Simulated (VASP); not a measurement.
# TiS2 (P1) in VASP: relaxation of the atoms with PBE

Aim: the relaxation of the atoms of TiS2 with PBE.

Everything below comes from runs of VASP 6.6.1. Logs are shortened: lines on timing, memory, paths and dates and some standing lists are left out, and cuts for length are marked.

## Step 1: The cell of the first run

The typed cell holds 3 atoms: a = 3.412 Å, b = 3.412 Å, c = 5.695 Å, α = 90.00°, β = 90.00°, γ = 120.00°.

## Step 2: Relaxation of the atoms, PBE

INCAR reads:

```
PREC     = Accurate       # precision mode
ENCUT    = 450            # plane-wave cutoff, eV
EDIFF    = 1E-7           # SCF threshold, eV
ISMEAR   = 0              # smearing method
SIGMA    = 0.01           # smearing width, eV
LREAL    = False          # projectors in reciprocal space
LASPH    = True           # aspherical terms in the spheres
NELM     = 120            # most SCF steps
ALGO     = Normal         # electronic algorithm
ISIF     = 2              # what is computed and relaxed
LWAVE    = False          # write WAVECAR
LCHARG   = False          # write CHGCAR
GGA      = PE             # functional
IBRION   = 2              # ionic algorithm
NSW      = 50             # ionic steps
EDIFFG   = -0.01          # ionic threshold
GGA_COMPAT= False        
NELMIN   = 4
```

KPOINTS reads:

```
regular mesh
0
Gamma
  5 5 3
```

POSCAR reads:

```
TiS2
1.0
    3.4120000000      0.0000000000      0.0000000000
   -1.7060000000      2.9548790000      0.0000000000
    0.0000000000      0.0000000000      5.6950000000
Ti S
1 2
Direct
    0.0010999393     -0.0016796127      0.0064023824
    0.3325032826      0.6672230846      0.2541680802
    0.6611677777      0.3303299786      0.7504941261
```

Potentials or basis: VASP PAW PBE potentials, release 64 (Ti_sv, S).

On the command line:

```bash
cat potpaw_PBE.64/Ti_sv/POTCAR potpaw_PBE.64/S/POTCAR > POTCAR
mpirun -np 1 vasp_std > vasp.out
```

OUTCAR:

```text
PREC = Accurate
   ENCUT = 450
   EDIFF = 1E-7
   ISMEAR = 0
   LREAL = False
   LASPH = True
   NELM = 120
   ISIF = 2
   GGA = PE
   IBRION = 2
   NSW = 50
   EDIFFG = -0.01
   NELMIN = 4

 ion  position               nearest neighbor table
   1  0.001  0.998  0.006-   2 2.41   2 2.43   2 2.43   3 2.43   3 2.45   3 2.46
   2  0.333  0.667  0.254-   1 2.41   1 2.43   1 2.43
   3  0.661  0.330  0.750-   1 2.43   1 2.45   1 2.46

  LATTYP: Found a hexagonal cell.
 ALAT       =     3.4120000000
 C/A-ratio  =     1.6691090270

  Lattice vectors:

 A1 = (   3.4120000000,   0.0000000000,   0.0000000000)
 A2 = (  -1.7060000000,   2.9548790000,   0.0000000000)
 A3 = (   0.0000000000,   0.0000000000,   5.6950000000)

Analysis of symmetry for initial positions (statically):
=====================================================================
 Subroutine PRICEL returns:
 Original cell was already a primitive cell.

 Routine SETGRP: Setting up the symmetry group for a
 hexagonal supercell.

 Subroutine GETGRP returns: Found  1 space group operations
 (whereof  1 operations were pure point group operations)
 out of a pool of 24 trial point group operations.

The static configuration has the point symmetry C_1 .

Analysis of symmetry for dynamics (positions and initial velocities):
=====================================================================
 Subroutine PRICEL returns:
 Original cell was already a primitive cell.

 Routine SETGRP: Setting up the symmetry group for a
 hexagonal supercell.

 Subroutine GETGRP returns: Found  1 space group operations
 (whereof  1 operations were pure point group operations)
 out of a pool of 24 trial point group operations.

The dynamic configuration has the point symmetry C_1 .

 Subroutine INISYM returns: Found  1 space group operations
 (whereof  1 operations are pure point group operations),
 and found     1 'primitive' translations

----------------------------------------------------------------------------------------

                                     Primitive cell

  volume of cell :      57.4173

  direct lattice vectors                    reciprocal lattice vectors
     3.412000000  0.000000000  0.000000000     0.293083236  0.169211667  0.000000000
    -1.706000000  2.954879000  0.000000000     0.000000000  0.338423333  0.000000000
     0.000000000  0.000000000  5.695000000     0.000000000  0.000000000  0.175592625

  length of vectors
     3.412000000  3.412000279  5.695000000     0.338423361  0.338423333  0.175592625

  position of ions in fractional coordinates (direct lattice)
     0.001099939  0.998320387  0.006402382
     0.332503283  0.667223085  0.254168080
     0.661167778  0.330329979  0.750494126

  ion indices of the primitive-cell ions
   primitive index   ion index
                 1           1
                 2           2
                 3           3

----------------------------------------------------------------------------------------

 KPOINTS: regular mesh

Automatic generation of k-mesh.
 Grid dimensions read from file:
 generate k-points for:    5    5    3

 Generating k-lattice:

  Cartesian coordinates                     Fractional coordinates (reciprocal lattice)
     0.058616647  0.033842333  0.000000000     0.200000000  0.000000000  0.000000000
     0.000000000  0.067684667  0.000000000     0.000000000  0.200000000  0.000000000
     0.000000000  0.000000000  0.058530875     0.000000000  0.000000000  0.333333333

  Length of vectors
     0.067684672  0.067684667  0.058530875

  Shift w.r.t. Gamma in fractional coordinates (k-lattice)
     0.000000000  0.000000000  0.000000000

 Subroutine IBZKPT returns following result:
 ===========================================

 Found     38 irreducible k-points:

 Following reciprocal coordinates:
            Coordinates               Weight
  0.000000  0.000000  0.000000      1.000000
  0.200000 -0.000000  0.000000      2.000000
  0.000000  0.200000  0.000000      2.000000
 -0.200000  0.200000  0.000000      2.000000
  0.400000 -0.000000  0.000000      2.000000
  0.000000  0.400000  0.000000      2.000000
[... 16 lines left out ...]
 -0.400000  0.400000  0.333333      2.000000
 -0.400000  0.000000  0.333333      2.000000
 [... further k-points ...]
   k-points           NKPTS =     38   k-points in BZ     NKDIM =     38   number of bands    NBANDS=     16
   number of dos      NEDOS =    301   number of ions     NIONS =      3
   total plane-waves  NPLWV =  23040
   dimension x,y,z NGX =    24 NGY =   24 NGZ =   40
   dimension x,y,z NGXF=    48 NGYF=   48 NGZF=   80
   ions per type =               1   2
   NGX,Y,Z   is equivalent  to a cutoff of  11.69, 11.69, 11.68 a.u.
   NGXF,Y,Z  is equivalent  to a cutoff of  23.39, 23.39, 23.35 a.u.
 SYSTEM =  unknown system
   PREC   = accura    normal or accurate (medium, high low for compatibility)
   ISTART =      0    job   : 0-new  1-cont  2-samecut
   ICHARG =      2    charge: 1-file 2-atom 10-const
   ISPIN  =      1    spin polarized calculation?
   LNONCOLLINEAR =      F non collinear calculations
   LSORBIT =      F    spin-orbit coupling
   LASPH  =      T    aspherical Exc in radial PAW
   ENCUT  =  450.0 eV  33.07 Ry    5.75 a.u.   5.90  5.90  9.85*2*pi/ulx,y,z
   NELM   =    120;   NELMIN=  4; NELMDL= -5     # of ELM steps
   EDIFF  = 0.1E-06   stopping-criterion for ELM
   LREAL  =      F    real-space projection
   EDIFFG = -.1E-01   stopping-criterion for IOM
   NSW    =     50    number of steps for IOM
   IBRION =      2    ionic relax: 0-MD 1-quasi-New 2-CG
   NFREE  =      1    steps in history (QN), initial steepest desc. (CG)
   ISIF   =      2    stress and relaxation
   ISYM   =      2    0-nonsym 1-usesym 2-fastsym
   POTIM  = 0.5000    time-step for ionic-motion
   TEBEG  =    0.0;   TEEND  =   0.0 temperature during run
   PSTRESS=    0.0 pullay stress
   NELECT =      24.0000    total number of electrons
   NUPDOWN=      -1.0000    fix difference up-down
   EMIN   =  10.00;   EMAX   =-10.00  energy-range for DOS
   EFERMI =   0.00;   METHOD = LEGACY
   ISMEAR =     0;   SIGMA  =   0.01  broadening in eV -4-tet -1-fermi 0-gaus
   EFERMI_NEDOS =   21; number of points for ismear=-14 and -15
   IALGO  =     38    algorithm
   IMIX   =      4    mixing-type and parameters
     AMIX     =   0.40;   BMIX     =  1.00
     AMIX_MAG =   1.60;   BMIX_MAG =  1.00
  volume/ion in A,a.u.               =      19.14       129.16
  Fermi-wavevector in a.u.,A,eV,Ry     =   1.224046  2.313112 20.385456  1.498289
  Thomas-Fermi vector in A             =   2.359135
   LORBIT       =      0    0 simple, 1 ext, 2 COOP (PROOUT), +10 PAW based schemes
   GGA     = PE    functional components
   LHFCALC =     F    Hartree Fock is set to
   AEXX    =    0.0000 exact exchange contribution
   IVDW    =     0    specifies the selected vdW correction
   LEPSILON=     F    determine dielectric tensor
   LRPA    =     F    only Hartree local field effects (RPA)
 conjugate gradient relaxation of ions
 non-spin polarized calculation
 Gauss-broadening in eV      SIGMA  =   0.01
  energy-cutoff  :      450.00
  volume of cell :       57.42
 maximum number of plane-waves:      1252
   NGX = 11   NGY = 11   NGZ = 19

--------------------------------------- Ionic step        1  -------------------------------------------

 number of electron      24.0000000 magnetization

 Free energy of the ion-electron system (eV)
  ---------------------------------------------------
  ext. energy  EPLUGINS =         0.00000000
  ---------------------------------------------------
  free energy    TOTEN  =       -19.86079528 eV

  energy without entropy =      -19.86041754  energy(sigma->0) =      -19.86060641

------------------------ aborting loop because EDIFF is reached ----------------------------------------

  FORCE on cell =-STRESS in cart. coord.  units (eV):
  Direction    XX          YY          ZZ          XY          YZ          ZX
  --------------------------------------------------------------------------------------
  -------------------------------------------------------------------------------------
  Total       -0.0261543     -0.1014519      0.0435594      0.0112098     -0.0664272     -0.0628967
  in kB       -0.7298112     -2.8309250      1.2154870      0.3127987     -1.8535925     -1.7550752
  external PRESSURE =      -0.7817497 kB  Pullay stress =       0.0000000 kB
[... 92 lines left out ...]
  FREE ENERGIE OF THE ION-ELECTRON SYSTEM (eV)
  ---------------------------------------------------
  free  energy   TOTEN  =       -19.8688987925 eV

  energy  without entropy=      -19.8685176471  energy(sigma->0) =      -19.86870822

[... ionic steps 4 to 28 ...]

--------------------------------------- Ionic step       29  -------------------------------------------

 number of electron      23.9999996 magnetization

------------------------ aborting loop because EDIFF is reached ----------------------------------------

  FORCE on cell =-STRESS in cart. coord.  units (eV):
  Direction    XX          YY          ZZ          XY          YZ          ZX
  --------------------------------------------------------------------------------------
  -------------------------------------------------------------------------------------
  Total        0.4783937      0.4681218      0.7325894     -0.0077433     -0.0593916      0.0516111
  in kB       13.3491500     13.0625205     20.4422534     -0.2160702     -1.6572683      1.4401607
  external PRESSURE =      15.6179747 kB  Pullay stress =       0.0000000 kB
[... 59 lines left out ...]
  energy  without entropy=      -19.8783232667  energy(sigma->0) =      -19.87832327

--------------------------------------- Ionic step       31  -------------------------------------------

 number of electron      23.9999996 magnetization

 Free energy of the ion-electron system (eV)
  ---------------------------------------------------
  ext. energy  EPLUGINS =         0.00000000
  ---------------------------------------------------
  free energy    TOTEN  =       -19.87837036 eV

  energy without entropy =      -19.87837036  energy(sigma->0) =      -19.87837036

 E-fermi :   5.4727     XC(G=0): -10.0810

 val. band max:        5.3946472091   @ k =   0.0000   0.0000   0.0000
 cond. band min:       5.5362177764   @ k =   0.4000  -0.4000   0.3333
 fundamental gap:      0.1415705673
 Fermi energy:         5.4727460331

 k-point     1 :       0.0000    0.0000    0.0000
  band No.  band energies     occupation
      1     -52.2226      2.00000
      2     -28.4634      2.00000
      3     -28.4032      2.00000
      4     -28.3981      2.00000
      5      -8.3177      2.00000
      6      -6.6369      2.00000
[... 8 lines left out ...]
     15       6.4318      0.00000
     16       8.8501      0.00000
[... 420 lines left out ...]
  band No.  band energies     occupation
      1     -52.2118      2.00000
      2     -28.5160      2.00000
      3     -28.4414      2.00000
      4     -28.4265      2.00000
      5      -6.9130      2.00000
      6      -6.4526      2.00000
[... 8 lines left out ...]
     15       7.4017      0.00000
     16       8.7990      0.00000

 [... further k-points ...]

------------------------ aborting loop because EDIFF is reached ----------------------------------------

  FORCE on cell =-STRESS in cart. coord.  units (eV):
  Direction    XX          YY          ZZ          XY          YZ          ZX
  --------------------------------------------------------------------------------------
  -------------------------------------------------------------------------------------
  Total        0.4825006      0.4854797      0.7526552     -0.0026869     -0.0342868      0.0213376
  in kB       13.4637491     13.5468763     21.0021709     -0.0749752     -0.9567436      0.5954069
  external PRESSURE =      16.0042654 kB  Pullay stress =       0.0000000 kB
[... 18 lines left out ...]
  FREE ENERGIE OF THE ION-ELECTRON SYSTEM (eV)
  ---------------------------------------------------
  free  energy   TOTEN  =       -19.8783703551 eV

  energy  without entropy=      -19.8783703551  energy(sigma->0) =      -19.87837036

 reached required accuracy - stopping structural energy minimisation
```

Run time: 9 min. Hardware: 1 thread of Intel Xeon 8259CL, shared host; peak memory 0.18 GiB.

Results:

```yaml
Free_energy: -19.8784 eV
Energy_gained_by_relaxing: 5.9 meV/atom
Ionic_steps: 31
Pressure_after_relaxing: 1.6 GPa
Largest_force_after_relaxing: 0.009 eV/Å
Band_gap_on_the_k_mesh: 0.14 eV, indirect (least direct gap 0.72 eV)
```

Forces on the atoms (eV/Å):
```
Ti   0.000  0.001  0.004
S    0.007 -0.005  0.001
S   -0.007  0.004 -0.005
```

The path:
| step | energy change (eV) | largest force (eV/Å) | pressure (GPa) |
| --- | --- | --- | --- |
| 1 | 0.0000 | 0.3941 | -0.08 |
| 2 | -0.0076 | 0.1135 | 0.61 |
| 3 | -0.0081 | 0.0825 | 0.84 |
| 4 | -0.0085 | 0.0275 | 1.02 |
| 5 | -0.0085 | 0.0208 | 1.09 |
| 6 | -0.0085 | 0.0211 | 1.10 |
| 7 | -0.0086 | 0.0157 | 1.09 |
| 8 | -0.0086 | 0.0143 | 1.08 |
| 9 | -0.0086 | 0.0190 | 1.09 |
| 10 | -0.0089 | 0.0546 | 1.14 |
| 11 | -0.0105 | 0.1631 | 1.30 |
| 12 | -0.0148 | 0.1509 | 1.36 |
| 13 | -0.0140 | 0.2534 | 1.67 |
| 14 | -0.0164 | 0.1378 | 1.44 |
| 15 | -0.0165 | 0.1434 | 1.47 |
| 16 | -0.0165 | 0.1435 | 1.47 |
| 17 | -0.0165 | 0.1437 | 1.47 |
| 18 | -0.0165 | 0.1444 | 1.48 |
| 19 | -0.0165 | 0.1463 | 1.49 |
| 20 | -0.0165 | 0.1451 | 1.48 |
| 21 | -0.0165 | 0.1444 | 1.48 |
| 22 | -0.0165 | 0.1425 | 1.48 |
| 23 | -0.0166 | 0.1385 | 1.48 |
| 24 | -0.0166 | 0.1305 | 1.48 |
| 25 | -0.0168 | 0.1146 | 1.50 |
| 26 | -0.0171 | 0.0824 | 1.51 |
| 27 | -0.0174 | 0.0352 | 1.55 |
| 28 | -0.0175 | 0.0282 | 1.56 |
| 29 | -0.0175 | 0.0262 | 1.56 |
| 30 | -0.0175 | 0.0198 | 1.58 |
| 31 | -0.0176 | 0.0089 | 1.60 |

Final structure:
```cif
data_structure
_symmetry_space_group_name_H-M 'P 1'
_symmetry_Int_Tables_number 1
_cell_length_a 3.4120
_cell_length_b 3.4120
_cell_length_c 5.6950
_cell_angle_alpha 90.000
_cell_angle_beta 90.000
_cell_angle_gamma 120.000
_cell_volume 57.42
loop_
_atom_site_label
_atom_site_type_symbol
_atom_site_fract_x
_atom_site_fract_y
_atom_site_fract_z
_atom_site_occupancy
Ti1 Ti 0.01917 0.99668 0.00361 1
S1 S 0.32006 0.66417 0.25212 1
S2 S 0.65554 0.33503 0.75533 1
```

Caveat: the k points lie up to 0.43 Å⁻¹ apart.
